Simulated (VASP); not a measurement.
Crystal: AlN.

```
Al N
1.0
     3.11100    0.00000    0.00000
    -1.55550    2.69421    0.00000
     0.00000    0.00000    4.97800
Al N
2 2
Direct
  0.33333 0.66667 0.00000
  0.66667 0.33333 0.50000
  0.33333 0.66667 0.38500
  0.66667 0.33333 0.88500
```

| Item | Value |
| --- | --- |
| Program | VASP 6.6.1 |
| Task | relaxation of cell and atoms |
| Functional | LDA |
| Potentials or basis | VASP PAW LDA potentials, release 64 (Al, N) |
| Cutoff | 600 eV |
| k mesh | 12 × 12 × 6 |
| Occupations | gaussian, width 0.02 eV |
| Spin | no spin polarisation |

At the start: pressure -3.9 GPa; volume 10.43 Å³/atom.

Where does the relaxation end?

Over 8 steps the energy falls by 3.1 meV/atom and the volume is 10.24 Å³/atom (-1.9 %); space group P6_3mc (No. 186, to 0.1 Å) before and after.

The path:
```tsv
step	energy change (eV)	largest force (eV/Å)	pressure (GPa)	volume (Å³)
1	0.0000	0.1863	-3.87	41.72
2	-0.0024	0.1220	3.88	40.22
3	-0.0121	0.0369	0.09	40.92
4	-0.0121	0.0335	0.17	40.90
5	-0.0123	0.0030	0.06	40.93
6	-0.0124	0.0167	-0.01	40.94
7	-0.0124	0.0078	-0.05	40.96
8	-0.0124	0.0025	-0.03	40.95
```

Final structure:
```cif
data_structure
_symmetry_space_group_name_H-M 'P 1'
_symmetry_Int_Tables_number 1
_cell_length_a 3.0913
_cell_length_b 3.0913
_cell_length_c 4.9482
_cell_angle_alpha 90.000
_cell_angle_beta 90.000
_cell_angle_gamma 120.000
_cell_volume 40.95
loop_
_atom_site_label
_atom_site_type_symbol
_atom_site_fract_x
_atom_site_fract_y
_atom_site_fract_z
_atom_site_occupancy
Al1 Al 0.33333 0.66667 0.00155 1
Al2 Al 0.66667 0.33333 0.50155 1
N1 N 0.33333 0.66667 0.38345 1
N2 N 0.66667 0.33333 0.88345 1
```

The LDA cell relaxation behind this (4 atoms in its input) took 2.6 min of wall time on one MPI rank of AMD EPYC 7R13 (Zen 3). The command was `mpirun -np 1 vasp_std > vasp.out`. The host was shared with other jobs, which can slow a run.
